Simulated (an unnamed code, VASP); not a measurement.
## Two plane-wave programs on Sb2As3

```xyz
10
Lattice="3.4364 1.9840 6.9680 -3.4364 1.9840 6.9680 0.0000 -3.9680 6.9680" Properties=species:S:1:pos:R:3 pbc="T T T"
Sb    0.0000    0.0000    7.5966
Sb    0.0000    0.0000    2.8555
Sb    0.0000    0.0000   13.3075
Sb    0.0000    0.0000   18.0486
As   -1.7695    1.9840   12.1941
As   -0.8334   -2.5244   12.1941
As    2.6029    0.5404   12.1941
As    1.7695   -1.9840    8.7100
As    0.8334    2.5244    8.7100
As   -2.6029   -0.5404    8.7100
```

Alike in both runs: functional PBE; k mesh 6 × 6 × 6; occupations gaussian, width 0.1 eV; no spin polarisation.

The unnamed code relaxed the structure, and its values are those at the end. VASP's run is a single point on that final structure, the one shown.

|  | VASP | unnamed code |
| --- | --- | --- |
| version | VASP 6.6.1 | unnamed code |
| potentials or method | VASP PAW PBE potentials, release 64 (Sb, As) | scalar-relativistic, plane waves, PAW |
| plane-wave cutoff (eV) | 520 | 420 |
| valence electrons in the cell | 50 | 150 |

|  | VASP | unnamed code | unnamed code less VASP |
| --- | --- | --- | --- |
| gap on the k mesh at the Fermi level (eV) | none | none | - |
| pressure (GPa) | 0.0 | 0.0 | -0.02 |

A gap of «none» marks a metal or a gap that the smearing closes. VASP's potentials hold 50 valence electrons a cell and the unnamed code's 150, so a difference there can come from the potentials and not from the codes.

Neither program's run includes spin-orbit coupling.

How long it took:

- unnamed code: 14 min of wall time on 1 thread of an Intel Xeon Platinum 8259CL (Skylake/Cascade Lake), started by `dft run input.yaml --threads 1 --pin off --max-ram 2560MiB --backend cpu --events-out ev --progress --plain --runs-dir out`.

Each run was timed once on a host shared with other jobs, which can slow it. The unnamed code's time covers its whole relaxation, of 13 steps. The unnamed code was a development build.
